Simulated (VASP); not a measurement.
# BaTiO3 (Amm2) in VASP: a series of runs, part 2 of 2

VASP 6.6.1. The steps go on from the part before.

### Step 5. Single point, r2SCAN+U

POSCAR

```
BaTiO3
1.0
    3.7595744671      0.0000000000      0.0000000000
    0.0000000000      2.6748730118      3.2160929156
    0.0000000000     -2.6748730118      3.2160929156
Ba Ti O
1 1 3
Direct
    0.0000000000      0.0044061013      0.0044061013
    0.5000000000      0.5135753574      0.5135753574
    0.0000000000      0.4947134011      0.4947134011
    0.5000000000      0.4954342955      0.9880908446
    0.5000000000      0.9880908446      0.4954342955
```

INCAR.step1

```
SYSTEM = BaTiO3
PREC = Accurate
ENCUT = 520
ISMEAR = 0
SIGMA = 0.05
LREAL = .False.
LASPH = .True.
NELM = 150
LMAXMIX = 4
LDAU = .True.
LDAUTYPE = 2
LDAUL = -1 2 -1
LDAUU = 0 4 0
LDAUJ = 0 0 0
NBANDS = 28
GGA = PE
ALGO = Normal
EDIFF = 1E-4
LWAVE = .True.
LCHARG = .False.
```

INCAR.step2

```
SYSTEM = BaTiO3
PREC = Accurate
ENCUT = 520
EDIFF = 1E-6
ISMEAR = 0
SIGMA = 0.05
LREAL = .False.
LASPH = .True.
NELM = 150
ALGO = Normal
ISIF = 2
LWAVE = .False.
LCHARG = .False.
LMAXMIX = 4
LDAU = .True.
LDAUTYPE = 2
LDAUL = -1 2 -1
LDAUU = 0 4 0
LDAUJ = 0 0 0
LDAUPRINT = 1
METAGGA = R2SCAN
LMIXTAU = .True.
NBANDS = 28
ISTART = 1
```

KPOINTS

```
regular mesh
0
Gamma
  6 6 6
  0 0 0
```

On the command line:

```sh
$ cat potpaw_PBE.64/Ba_sv/POTCAR potpaw_PBE.64/Ti_sv/POTCAR potpaw_PBE.64/O/POTCAR > POTCAR
$ cp INCAR.step1 INCAR
$ mpirun -np 1 vasp_std > vasp.out
$ cp INCAR.step2 INCAR
$ mpirun -np 1 vasp_std > vasp.out
```

It took 8.4 min on 1 thread of Oxide Virtual Turin-like, shared host; peak memory 0.2 GiB.

It converged, with:

| Property | Result |
| --- | --- |
| Free energy | -70.5275 eV |
| Pressure | 7.8 GPa |
| Largest force | 0.807 eV/Å |
| Band gap on the k mesh | 2.01 eV |

Forces in eV/Å, atoms in the order of the input:
```
Ba   0.000  0.000 -0.022
Ti   0.000  0.000  0.807
O    0.000  0.000 -0.349
O    0.000 -0.049 -0.218
O    0.000  0.049 -0.218
```

Stress tensor (GPa, compression positive):
```
 21.78   0.00   0.00
  0.00  24.24   0.00
  0.00   0.00 -22.74
```

Levels at points of the mesh, in eV from the valence-band top:
| k point | band 16 | band 17 | band 18 | band 19 | band 20 | band 21 | band 22 | band 23 | band 24 | band 25 |
| --- | --- | --- | --- | --- | --- | --- | --- | --- | --- | --- |
| (0.00, 0.00, 0.00) | -1.53 | -1.22 | -1.09 | -0.78 | 0.00 | 2.01 | 2.06 | 2.81 | 3.68 | 4.09 |
| (0.50, 0.00, 0.00) | -2.48 | -2.22 | -2.18 | -2.03 | -0.38 | 2.58 | 3.64 | 4.36 | 4.58 | 5.84 |
| (0.00, 0.50, 0.00) | -2.23 | -1.77 | -1.62 | -1.27 | -1.18 | 2.53 | 3.53 | 3.75 | 4.02 | 5.68 |
| (0.50, 0.50, 0.00) | -2.78 | -2.13 | -1.06 | -1.01 | -0.55 | 3.37 | 4.30 | 4.40 | 4.72 | 7.61 |
| (0.00, 0.50, 0.50) | -2.35 | -2.24 | -2.09 | -1.60 | -0.27 | 3.38 | 3.94 | 3.94 | 5.29 | 6.80 |
| (0.50, 0.50, 0.50) | -2.65 | -2.11 | -0.56 | -0.17 | -0.15 | 4.15 | 4.66 | 4.95 | 5.68 | 6.89 |

Eigenvalues of the final occupation matrices:
```
    site  spin  trace               eigenvalues
site 2 d     1   0.79  0.09 0.11 0.11 0.21 0.27
site 2 d     2   0.79  0.09 0.11 0.11 0.21 0.27
```

Caveat: the stress differs along the axes, from -23 to 24 GPa; the PAW data sets were made with another functional, which shifts forces and pressure a little; spin-orbit coupling is left out, which moves the levels of the heavy elements. A k mesh can miss the band edges.

### Step 6. Single point, r2SCAN+U

POSCAR: that of step 5 with these lines changed.

```diff
@@ -2,5 +2,5 @@
 1.0
-    3.7595744671      0.0000000000      0.0000000000
-    0.0000000000      2.6748730118      3.2160929156
-    0.0000000000     -2.6748730118      3.2160929156
+    4.1077420552      0.0000000000      0.0000000000
+    0.0000000000      2.9225883034      2.6940127177
+    0.0000000000     -2.9225883034      2.6940127177
 Ba Ti O
```

INCAR.step1

```
SYSTEM = BaTiO3
PREC = Accurate
ENCUT = 520
ISMEAR = 0
SIGMA = 0.05
LREAL = .FALSE.
LASPH = .TRUE.
NELM = 150
LMAXMIX = 4
LDAU = .TRUE.
LDAUTYPE = 2
LDAUL = -1 2 -1
LDAUU = 0 4 0
LDAUJ = 0 0 0
NBANDS = 28
GGA = PE
ALGO = Normal
EDIFF = 1E-4
LWAVE = .TRUE.
LCHARG = .FALSE.
```

INCAR.step2

```
SYSTEM = BaTiO3
PREC = Accurate
ENCUT = 520
EDIFF = 1E-7
ISMEAR = 0
SIGMA = 0.05
LREAL = .FALSE.
LASPH = .TRUE.
NELM = 150
ALGO = Normal
ISIF = 2
LWAVE = .FALSE.
LCHARG = .FALSE.
LMAXMIX = 4
LDAU = .TRUE.
LDAUTYPE = 2
LDAUL = -1 2 -1
LDAUU = 0 4 0
LDAUJ = 0 0 0
LDAUPRINT = 1
METAGGA = R2SCAN
LMIXTAU = .TRUE.
NBANDS = 28
ISTART = 1
```

KPOINTS

```
regular mesh
0
G
  6 6 6
  0 0 0
```

Potentials or basis: VASP PAW PBE potentials, release 64 (Ba_sv, Ti_sv, O).

On the command line:

```sh
$ cat potpaw_PBE.64/Ba_sv/POTCAR potpaw_PBE.64/Ti_sv/POTCAR potpaw_PBE.64/O/POTCAR > POTCAR
$ cp INCAR.step1 INCAR
$ mpirun -np 1 vasp_std > vasp.out
$ cp INCAR.step2 INCAR
$ mpirun -np 1 vasp_std > vasp.out
```

Run time: 12 min. Hardware: 1 thread of Oxide Virtual Turin-like, shared host; peak memory 0.2 GiB.

The run converged. Its results:

| Property | Result |
| --- | --- |
| Free energy | -71.4073 eV |
| Pressure | 4.5 GPa |
| Largest force | 0.785 eV/Å |
| Band gap on the k mesh | 2.53 eV (least direct gap 2.68 eV) |

Forces on the atoms (eV/Å):
```
Ba   0.000  0.000 -0.093
Ti   0.000  0.000 -0.785
O    0.000  0.000  0.174
O    0.000 -0.309  0.352
O    0.000  0.309  0.352
```

Stress tensor (GPa, compression positive):
```
-1.58  0.00  0.00
 0.00 -3.42  0.00
 0.00  0.00 18.45
```

Levels at points of the mesh, in eV from the valence-band top:
```csv
k point,band 16,band 17,band 18,band 19,band 20,band 21,band 22,band 23,band 24,band 25
"(0.00, 0.00, 0.00)",-1.37,-1.02,-0.56,-0.45,-0.15,2.53,2.79,2.83,4.14,4.37
"(0.50, 0.00, 0.00)",-2.08,-1.69,-1.37,-1.25,-0.65,3.00,3.99,4.19,4.36,6.02
"(0.00, 0.50, 0.00)",-2.00,-1.98,-1.85,-0.97,-0.96,2.88,4.14,4.39,4.42,6.21
"(0.50, 0.50, 0.00)",-2.54,-2.02,-1.13,-1.13,-0.24,4.09,4.33,4.72,5.09,7.78
"(0.00, 0.50, 0.50)",-2.72,-1.98,-0.92,-0.60,-0.06,4.28,4.52,4.76,4.92,8.15
"(0.50, 0.50, 0.50)",-2.56,-2.07,-0.14,-0.08,0.00,4.78,5.01,5.05,6.76,7.29
```

Eigenvalues of the final occupation matrices:
| site | spin | trace | eigenvalues |
| --- | --- | --- | --- |
| site 2 d | 1 | 0.77 | 0.10 0.10 0.11 0.22 0.25 |
| site 2 d | 2 | 0.77 | 0.10 0.10 0.11 0.22 0.25 |

Caveat: the stress differs along the axes, from -3 to 18 GPa; the PAW data sets were made with another functional, which shifts forces and pressure a little; spin-orbit coupling is left out, which moves the levels of the heavy elements.

### Step 7. Summary

| cell | gap on the mesh (eV) | pressure (GPa) | largest force (eV/Å) |
| --- | --- | --- | --- |
| a = 4.304, b = 3.924, c = 3.924 Å, angles 102.6, 90.0, 90.0°, 5 atoms | 1.32 | 10.0 | 0.74 |
| a = 3.661, b = 4.277, c = 4.277 Å, angles 75.0, 90.0, 90.0°, 5 atoms | 1.25 | 11.5 | 1.68 |
| a = 4.218, b = 3.941, c = 3.941 Å, angles 99.2, 90.0, 90.0°, 5 atoms | 1.91 | 6.8 | 0.83 |
| a = 3.760, b = 4.183, c = 4.183 Å, angles 79.5, 90.0, 90.0°, 5 atoms | 2.01 | 7.8 | 0.81 |
| a = 4.108, b = 3.975, c = 3.975 Å, angles 94.7, 90.0, 90.0°, 5 atoms | 2.53 | 4.5 | 0.78 |

Alike in all rows: task single point; level r2SCAN+U; potentials or basis VASP PAW PBE potentials, release 64 (Ba_sv, Ti_sv, O); no spin polarisation; Ti d U = 4.0 eV; k mesh 6 × 6 × 6; cutoff (eV) 520; smearing gaussian 0.05 eV.

Caveats: the PAW data sets were made with another functional, which shifts forces and pressure a little; spin-orbit coupling is left out, which moves the levels of the heavy elements; the stress differs along the axes, from -15 to 51 GPa (at least some runs); the stress differs along the axes, from -33 to 35 GPa (at least some runs); the stress differs along the axes, from -10 to 35 GPa (at least some runs); the stress differs along the axes, from -23 to 24 GPa (at least some runs); the stress differs along the axes, from -3 to 18 GPa (at least some runs).

Total energies depend on the potentials used, so only differences within one code and one set of settings carry meaning.
